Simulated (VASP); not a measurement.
# C (P2_1) in VASP: further runs

The runs below take C through single point, with LDA.

All numbers are computed with VASP 6.6.1; they aren't measurements. Logs are shortened: lines on timing, memory, paths and dates and some standing lists are left out, and cuts for length are marked.

### 1 The cell of the first run

The structure is monoclinic, space group P2_1 (No. 4). Conventional cell: a = 2.490 Å, b = 8.214 Å, c = 2.490 Å, α = 90.00°, β = 120.00°, γ = 90.00°. Within 2.0 Å of C (site symmetry 1) lie 4 C at 1.51 to 1.55 Å. C (site symmetry 1) has 4 C at 1.51 to 1.54 Å within 2.0 Å. Within 2.0 Å of C (site symmetry 1) lie 4 C at 1.51 to 1.56 Å. Within 2.0 Å of C (site symmetry 1) lie 4 C at 1.51 to 1.56 Å.

### 2 Single point, LDA (atoms displaced along several vibrational modes)

INCAR reads:

```
ALGO = Normal
EDIFF = 1E-6
ENCUT = 520
ISIF = 2
ISMEAR = 0
LASPH = True
LCHARG = False
LREAL = False
LWAVE = False
NBANDS = 26
NELM = 100
PREC = Accurate
SIGMA = 0.05
```

KPOINTS reads:

```
k-points
0
Gamma
  12 12 4
```

POSCAR reads:

```
C
1.0
    2.4896249417      0.0000000000      0.0000000000
   -1.2448124708      2.1560784454      0.0000000000
    0.0000000000      0.0000000000      8.2142660865
C
8
Direct
   -0.0378843934     -0.0528737719      0.0929365318
    0.0378843934      0.0528737719      0.5929365318
    0.0378843934      0.0528737719      0.4070634682
   -0.0378843934     -0.0528737719      0.9070634682
    0.3019449229      0.6228590851      0.1555443640
    0.6980550771      0.3771409149      0.6555443640
    0.3647217437      0.7104742482      0.3444556360
    0.6352782563      0.2895257518      0.8444556360
```

Potentials or basis: VASP PAW LDA potentials, release 64 (C).

Run with:

```sh
cat potpaw_LDA.64/C/POTCAR > POTCAR
mpirun -np 1 vasp_std > vasp.out
```

OUTCAR:

```text
EDIFF = 1E-6
   ENCUT = 520
   ISIF = 2
   ISMEAR = 0
   LASPH = True
   LREAL = False
   NELM = 100
   PREC = Accurate

 ion  position               nearest neighbor table
   1  0.962  0.947  0.093-   5 1.51   5 1.52   4 1.53   5 1.55
   2  0.038  0.053  0.593-   6 1.51   6 1.52   3 1.53   6 1.55
   3  0.038  0.053  0.407-   7 1.51   2 1.53   7 1.53   7 1.54
   4  0.962  0.947  0.907-   8 1.51   1 1.53   8 1.53   8 1.54
   5  0.302  0.623  0.156-   1 1.51   1 1.52   1 1.55   7 1.56
   6  0.698  0.377  0.656-   2 1.51   2 1.52   2 1.55   8 1.56
   7  0.365  0.710  0.344-   3 1.51   3 1.53   3 1.54   5 1.56
   8  0.635  0.290  0.844-   4 1.51   4 1.53   4 1.54   6 1.56

  LATTYP: Found a hexagonal cell.
 ALAT       =     2.4896249417
 C/A-ratio  =     3.2993990175

  Lattice vectors:

 A1 = (   2.4896249417,   0.0000000000,   0.0000000000)
 A2 = (  -1.2448124708,   2.1560784454,   0.0000000000)
 A3 = (   0.0000000000,   0.0000000000,   8.2142660865)

Analysis of symmetry for initial positions (statically):
=====================================================================
 Subroutine PRICEL returns:
 Original cell was already a primitive cell.

 Routine SETGRP: Setting up the symmetry group for a
 hexagonal supercell.

 Subroutine GETGRP returns: Found  2 space group operations
 (whereof  1 operations were pure point group operations)
 out of a pool of 24 trial point group operations.

The static configuration has the point symmetry C_1 .
 The point group associated with its full space group is C_2 .

Analysis of symmetry for dynamics (positions and initial velocities):
=====================================================================
 Subroutine PRICEL returns:
 Original cell was already a primitive cell.

 Routine SETGRP: Setting up the symmetry group for a
 hexagonal supercell.

 Subroutine GETGRP returns: Found  2 space group operations
 (whereof  1 operations were pure point group operations)
 out of a pool of 24 trial point group operations.

The dynamic configuration has the point symmetry C_1 .
 The point group associated with its full space group is C_2 .

 Subroutine INISYM returns: Found  2 space group operations
 (whereof  1 operations are pure point group operations),
 and found     1 'primitive' translations

----------------------------------------------------------------------------------------

                                     Primitive cell

  volume of cell :      44.0928

  direct lattice vectors                    reciprocal lattice vectors
     2.489624942  0.000000000  0.000000000     0.401666927  0.231902508  0.000000000
    -1.244812471  2.156078445  0.000000000     0.000000000  0.463805017  0.000000000
     0.000000000  0.000000000  8.214266087     0.000000000  0.000000000  0.121739421

  length of vectors
     2.489624942  2.489624942  8.214266087     0.463805017  0.463805017  0.121739421

  position of ions in fractional coordinates (direct lattice)
     0.962115607  0.947126228  0.092936532
     0.037884393  0.052873772  0.592936532
     0.037884393  0.052873772  0.407063468
     0.962115607  0.947126228  0.907063468
     0.301944923  0.622859085  0.155544364
     0.698055077  0.377140915  0.655544364
     0.364721744  0.710474248  0.344455636
     0.635278256  0.289525752  0.844455636

  ion indices of the primitive-cell ions
   primitive index   ion index
                 1           1
                 2           2
                 3           3
                 4           4
                 5           5
                 6           6
                 7           7
                 8           8

----------------------------------------------------------------------------------------

 KPOINTS: k-points

Automatic generation of k-mesh.
 Grid dimensions read from file:
 generate k-points for:   12   12    4

 Generating k-lattice:

  Cartesian coordinates                     Fractional coordinates (reciprocal lattice)
     0.033472244  0.019325209  0.000000000     0.083333333 -0.000000000  0.000000000
     0.000000000  0.038650418  0.000000000     0.000000000  0.083333333  0.000000000
     0.000000000  0.000000000  0.030434855     0.000000000  0.000000000  0.250000000

  Length of vectors
     0.038650418  0.038650418  0.030434855

  Shift w.r.t. Gamma in fractional coordinates (k-lattice)
     0.000000000  0.000000000  0.000000000

 Subroutine IBZKPT returns following result:
 ===========================================

 Found    222 irreducible k-points:

 Following reciprocal coordinates:
            Coordinates               Weight
  0.000000  0.000000  0.000000      1.000000
  0.083333  0.000000  0.000000      2.000000
  0.000000  0.083333  0.000000      2.000000
 -0.083333  0.083333  0.000000      2.000000
  0.166667  0.000000  0.000000      2.000000
  0.000000  0.166667  0.000000      2.000000
[... 16 lines left out ...]
  0.166667  0.083333  0.000000      2.000000
 -0.083333  0.250000  0.000000      2.000000
 [... further k-points ...]
   k-points           NKPTS =    222   k-points in BZ     NKDIM =    222   number of bands    NBANDS=     26
   number of dos      NEDOS =    301   number of ions     NIONS =      8
   total plane-waves  NPLWV =  25600
   dimension x,y,z NGX =    20 NGY =   20 NGZ =   64
   dimension x,y,z NGXF=    40 NGYF=   40 NGZF=  128
   ions per type =               8
   NGX,Y,Z   is equivalent  to a cutoff of  13.36, 13.36, 12.95 a.u.
   NGXF,Y,Z  is equivalent  to a cutoff of  26.71, 26.71, 25.91 a.u.
 SYSTEM =  unknown system
   PREC   = accura    normal or accurate (medium, high low for compatibility)
   ISTART =      0    job   : 0-new  1-cont  2-samecut
   ICHARG =      2    charge: 1-file 2-atom 10-const
   ISPIN  =      1    spin polarized calculation?
   LNONCOLLINEAR =      F non collinear calculations
   LSORBIT =      F    spin-orbit coupling
   LASPH  =      T    aspherical Exc in radial PAW
   ENCUT  =  520.0 eV  38.22 Ry    6.18 a.u.   4.63  4.63 15.27*2*pi/ulx,y,z
   NELM   =    100;   NELMIN=  2; NELMDL= -5     # of ELM steps
   EDIFF  = 0.1E-05   stopping-criterion for ELM
   LREAL  =      F    real-space projection
   EDIFFG = 0.1E-04   stopping-criterion for IOM
   NSW    =      0    number of steps for IOM
   IBRION =     -1    ionic relax: 0-MD 1-quasi-New 2-CG
   NFREE  =      0    steps in history (QN), initial steepest desc. (CG)
   ISIF   =      2    stress and relaxation
   ISYM   =      2    0-nonsym 1-usesym 2-fastsym
   POTIM  = 0.5000    time-step for ionic-motion
   TEBEG  =    0.0;   TEEND  =   0.0 temperature during run
   PSTRESS=    0.0 pullay stress
   NELECT =      32.0000    total number of electrons
   NUPDOWN=      -1.0000    fix difference up-down
   EMIN   =  10.00;   EMAX   =-10.00  energy-range for DOS
   EFERMI =   0.00;   METHOD = LEGACY
   ISMEAR =     0;   SIGMA  =   0.05  broadening in eV -4-tet -1-fermi 0-gaus
   EFERMI_NEDOS =   21; number of points for ismear=-14 and -15
   IALGO  =     38    algorithm
   IMIX   =      4    mixing-type and parameters
     AMIX     =   0.40;   BMIX     =  1.00
     AMIX_MAG =   1.60;   BMIX_MAG =  1.00
  volume/ion in A,a.u.               =       5.51        37.19
  Fermi-wavevector in a.u.,A,eV,Ry     =   1.471191  2.780148 29.448492  2.164403
  Thomas-Fermi vector in A             =   2.586357
   LORBIT       =      0    0 simple, 1 ext, 2 COOP (PROOUT), +10 PAW based schemes
   GGA     = CA    functional components
   LHFCALC =     F    Hartree Fock is set to
   AEXX    =    0.0000 exact exchange contribution
   IVDW    =     0    specifies the selected vdW correction
   LEPSILON=     F    determine dielectric tensor
   LRPA    =     F    only Hartree local field effects (RPA)
 non-spin polarized calculation
 Gauss-broadening in eV      SIGMA  =   0.05
  energy-cutoff  :      520.00
  volume of cell :       44.09
 maximum number of plane-waves:      1204
   NGX =  9   NGY =  9   NGZ = 31

 number of electron      31.9999998 magnetization

 Free energy of the ion-electron system (eV)
  ---------------------------------------------------
  ext. energy  EPLUGINS =         0.00000000
  ---------------------------------------------------
  free energy    TOTEN  =       -80.58909140 eV

  energy without entropy =      -80.58909140  energy(sigma->0) =      -80.58909140

 E-fermi :  10.4740     XC(G=0): -13.6412

 val. band max:       10.2632284545   @ k =   0.0000   0.0000   0.0000
 cond. band min:      14.8181123256   @ k =   0.0000   0.4167   0.0000
 fundamental gap:      4.5548838711
 Fermi energy:        10.4740085281

 k-point     1 :       0.0000    0.0000    0.0000
  band No.  band energies     occupation
      1     -11.5676      2.00000
      2      -9.9003      2.00000
      3      -9.7798      2.00000
      4      -5.6814      2.00000
      5      -3.5181      2.00000
      6       3.3311      2.00000
[... 18 lines left out ...]
     25      18.7724      0.00000
     26      19.3406      0.00000

 k-point     2 :       0.0833    0.0000    0.0000
  band No.  band energies     occupation
      1     -11.3925      2.00000
      2      -9.7278      2.00000
      3      -9.6079      2.00000
      4      -5.5270      2.00000
      5      -3.3518      2.00000
      6       3.4212      2.00000
[... 18 lines left out ...]
     25      19.1690      0.00000
     26      19.6052      0.00000

 k-point     3 :       0.0000    0.0833    0.0000
  band No.  band energies     occupation
      1     -11.3925      2.00000
      2      -9.7278      2.00000
      3      -9.6079      2.00000
      4      -5.5270      2.00000
      5      -3.3516      2.00000
      6       3.4212      2.00000
[... 18 lines left out ...]
     25      19.1548      0.00000
     26      19.5782      0.00000

 k-point     4 :      -0.0833    0.0833    0.0000
  band No.  band energies     occupation
      1     -11.3925      2.00000
      2      -9.7278      2.00000
      3      -9.6079      2.00000
      4      -5.5269      2.00000
      5      -3.3519      2.00000
      6       3.4212      2.00000
[... 18 lines left out ...]
     25      19.1818      0.00000
     26      19.6509      0.00000

 k-point     5 :       0.1667    0.0000    0.0000
  band No.  band energies     occupation
      1     -10.8690      2.00000
      2      -9.2123      2.00000
      3      -9.0945      2.00000
      4      -5.0660      2.00000
      5      -2.8637      2.00000
      6       3.6188      2.00000
[... 18 lines left out ...]
     25      19.9156      0.00000
     26      20.8361      0.00000

 k-point     6 :       0.0000    0.1667    0.0000
  band No.  band energies     occupation
      1     -10.8690      2.00000
      2      -9.2124      2.00000
      3      -9.0944      2.00000
      4      -5.0663      2.00000
      5      -2.8631      2.00000
      6       3.6187      2.00000
[... 427 lines left out ...]
 k-point    21 :      -0.0833    0.1667    0.0000
  band No.  band energies     occupation
      1     -11.0432      2.00000
      2      -9.3838      2.00000
      3      -9.2652      2.00000
      4      -5.2193      2.00000
      5      -3.0243      2.00000
      6       3.5732      2.00000
[... 18 lines left out ...]
     25      19.8241      0.00000
     26      19.9499      0.00000

 k-point    22 :      -0.1667    0.0833    0.0000
  band No.  band energies     occupation
      1     -11.0432      2.00000
      2      -9.3837      2.00000
      3      -9.2653      2.00000
      4      -5.2191      2.00000
      5      -3.0247      2.00000
      6       3.5731      2.00000
[... 18 lines left out ...]
     25      19.8385      0.00000
     26      19.8488      0.00000

 k-point    23 :       0.1667    0.0833    0.0000
  band No.  band energies     occupation
      1     -10.3483      2.00000
      2      -8.7002      2.00000
      3      -8.5848      2.00000
      4      -4.6086      2.00000
      5      -2.3944      2.00000
      6       3.1302      2.00000
[... 18 lines left out ...]
     25      20.5277      0.00000
     26      21.3362      0.00000

 k-point    24 :      -0.0833    0.2500    0.0000
  band No.  band energies     occupation
      1     -10.3483      2.00000
      2      -8.7002      2.00000
      3      -8.5847      2.00000
      4      -4.6086      2.00000
      5      -2.3946      2.00000
      6       3.1387      2.00000
[... 18 lines left out ...]
     25      20.3916      0.00000
     26      21.2419      0.00000

 [... further k-points ...]

------------------------ aborting loop because EDIFF is reached ----------------------------------------

  FORCE on cell =-STRESS in cart. coord.  units (eV):
  Direction    XX          YY          ZZ          XY          YZ          ZX
  --------------------------------------------------------------------------------------
  -------------------------------------------------------------------------------------
  Total        0.6602562      0.2054575      0.6083293     -0.1185121      0.0000000      0.0000000
  in kB       23.9914115      7.4656091     22.1045688     -4.3063171      0.0000000      0.0000000
  external PRESSURE =      17.8538631 kB  Pullay stress =       0.0000000 kB

 VOLUME and BASIS-vectors are now :
 -----------------------------------------------------------------------------
  energy-cutoff  :      520.00
  volume of cell :       44.09
      direct lattice vectors                 reciprocal lattice vectors
     2.489624942  0.000000000  0.000000000     0.401666927  0.231902508  0.000000000
    -1.244812471  2.156078445  0.000000000     0.000000000  0.463805017  0.000000000
     0.000000000  0.000000000  8.214266087     0.000000000  0.000000000  0.121739421

 POSITION                                       TOTAL-FORCE (eV/Angst)
 -----------------------------------------------------------------------------------
      1.21631      2.04208      0.76341         0.216992      0.754223      0.006926
      0.02850      0.11400      4.87054        -0.216992     -0.754223      0.006926
      0.02850      0.11400      3.34373        -0.178386     -0.827269     -0.004839
      1.21631      2.04208      7.45086         0.178386      0.827269     -0.004839
     -0.02361      1.34293      1.27768         0.132732      0.687210      0.039961
      1.26843      0.81315      5.38482        -0.132732     -0.687210      0.039961
      0.02361      1.53184      2.82945        -0.185977     -0.587104     -0.042048
      1.22120      0.62424      6.93658         0.185977      0.587104     -0.042048
 -----------------------------------------------------------------------------------
    total drift:                                0.000000      0.000000     -0.000018

  FREE ENERGIE OF THE ION-ELECTRON SYSTEM (eV)
  ---------------------------------------------------
  free  energy   TOTEN  =       -80.5890913995 eV

  energy  without entropy=      -80.5890913995  energy(sigma->0) =      -80.58909140
```

Wall time 78 s (1 thread of Intel Xeon 6975P-C (Granite Rapids), shared host); peak memory 0.26 GiB.

Results:

```
Free energy            : -80.5891 eV
Pressure               : 1.8 GPa
Largest force          : 0.846 eV/Å
Band gap on the k mesh : 4.55 eV (least direct gap 5.36 eV)
```

Forces in eV/Å, atoms in the order of the input:
```
C    0.217  0.754  0.007
C   -0.217 -0.754  0.007
C   -0.178 -0.827 -0.005
C    0.178  0.827 -0.005
C    0.133  0.687  0.040
C   -0.133 -0.687  0.040
C   -0.186 -0.587 -0.042
C    0.186  0.587 -0.042
```

Stress tensor (GPa, compression positive):
```
 2.40 -0.43  0.00
-0.43  0.75  0.00
 0.00  0.00  2.21
```

Caveat: the cell differs from its parent crystal (atoms displaced along several vibrational modes).

### 3 Single point, LDA (atoms displaced along several vibrational modes)

INCAR reads:

```
SYSTEM = C
PREC = Accurate
ENCUT = 520
EDIFF = 1E-6
ISMEAR = 0
SIGMA = 0.05
LREAL = .FALSE.
LASPH = .TRUE.
NELM = 100
ALGO = Normal
ISIF = 2
LWAVE = .FALSE.
LCHARG = .FALSE.
NBANDS = 26
```

KPOINTS reads:

```
regular mesh
0
G
  12 12 4
  0 0 0
```

POSCAR reads:

```
C
1.0
    2.4896249417      0.0000000000      0.0000000000
   -1.2448124708      2.1560784454      0.0000000000
    0.0000000000      0.0000000000      8.2142660865
C
8
Direct
   -0.0409517438     -0.0132184430      0.0929365318
    0.0409517438      0.0132184430      0.5929365318
    0.0409517438      0.0132184430      0.4070634682
   -0.0409517438     -0.0132184430      0.9070634682
    0.2994035268      0.6557147713      0.1555443640
    0.7005964732      0.3442852287      0.6555443640
    0.3672631399      0.6776185621      0.3444556360
    0.6327368601      0.3223814379      0.8444556360
```

Potentials or basis: VASP PAW LDA potentials, release 64 (C).

Run with:

```sh
cat potpaw_LDA.64/C/POTCAR > POTCAR
mpirun -np 1 vasp_std > vasp.out
```

It took 77 s on 1 thread of Intel Xeon 6975P-C (Granite Rapids), shared host; peak memory 0.26 GiB.

The run converged. Its results:

| Property | Result |
| --- | --- |
| Free energy | -80.7205 eV |
| Pressure | 1.7 GPa |
| Largest force | 0.644 eV/Å |
| Band gap on the k mesh | 4.57 eV (least direct gap 5.35 eV) |

Forces on the atoms (eV/Å):
```
C    0.607  0.217  0.003
C   -0.607 -0.217  0.003
C   -0.577 -0.178 -0.004
C    0.577  0.178 -0.004
C    0.458  0.132  0.029
C   -0.458 -0.132  0.029
C   -0.498 -0.186 -0.028
C    0.498  0.186 -0.028
```

Stress tensor (GPa, compression positive):
```
 1.20 -0.33  0.00
-0.33  2.08  0.00
 0.00  0.00  1.96
```

Levels at points of the mesh, in eV from the valence-band top:
```
           k point  band 13  band 14  band 15  band 16  band 17  band 18  band 19  band 20
(0.00, 0.00, 0.00)    -1.60    -0.14    -0.06     0.00     5.35     5.36     5.47     7.16
(0.50, 0.00, 0.00)    -5.01    -4.63    -3.70    -3.03     4.65     5.34     6.03     6.29
(0.00, 0.50, 0.00)    -4.99    -4.74    -3.68    -3.08     4.74     5.62     6.00     6.17
(0.50, 0.50, 0.00)    -5.00    -4.70    -3.69    -3.06     4.70     5.49     6.06     6.18
(0.00, 0.00, 0.50)    -0.67    -0.67    -0.65    -0.65     6.11     6.11     6.12     6.12
(0.50, 0.00, 0.50)    -4.74    -4.74    -3.74    -3.74     4.98     4.98     6.66     6.66
(0.00, 0.50, 0.50)    -4.83    -4.83    -3.74    -3.74     5.07     5.07     6.97     6.97
(0.50, 0.50, 0.50)    -4.79    -4.79    -3.74    -3.74     5.03     5.03     6.83     6.83
```

Caveat: the cell differs from its parent crystal (atoms displaced along several vibrational modes). A k mesh can miss the band edges.
